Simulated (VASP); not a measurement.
A run of VASP 6.6.1 is set up as follows.

Contents of INCAR:

```
ALGO     = Normal         # electronic algorithm
DIPOL    = 0.5 0.5 0.500
EDIFF    = 1E-6           # SCF threshold, eV
ENCUT    = 520            # plane-wave cutoff, eV
GGA_COMPAT= F            
IDIPOL   = 3            
ISIF     = 2              # what is computed and relaxed
ISMEAR   = 0              # smearing method
LASPH    = T              # aspherical terms in the spheres
LCHARG   = T              # write CHGCAR
LDIPOL   = T            
LELF     = T              # ELF
LREAL    = F              # projectors in reciprocal space
LVACPOTAV= T            
LVHAR    = T            
LWAVE    = F              # write WAVECAR
NBANDS   = 16             # bands
NELM     = 120            # most SCF steps
NELMDL   = -8           
PREC     = Accurate       # precision mode
SIGMA    = 0.02           # smearing width, eV
```

The input KPOINTS:

```
k-points
0
Gamma
  12 12 1
```

Contents of POSCAR:

```
GaN
1.0
    3.2210000000      0.0000000000      0.0000000000
   -1.6105000000      2.7894678256      0.0000000000
    0.0000000000      0.0000000000     28.0000000000
Ga N
1 1
Direct
    0.3333333333      0.6666666667      0.5025535714
    0.6666666667      0.3333333333      0.4974464286
```

Potentials or basis: VASP PAW LDA potentials, release 64 (Ga_d, N).

Launch:

```sh
$ cat potpaw_LDA.64/Ga_d/POTCAR potpaw_LDA.64/N/POTCAR > POTCAR
$ mpirun -np 1 vasp_std > vasp.out
```

(1) What does it give for the largest force?

(2) Predict the band gap on the k mesh.

Results:

(1) 0.644 eV/Å.

(2) 2.06 eV (least direct gap 2.39 eV).

Run time: the LDA single point behind this (2 atoms in its input) took 1.9 min (wall time) on one MPI rank of Intel Xeon 8481C. The host was shared with other jobs, which can slow a run.
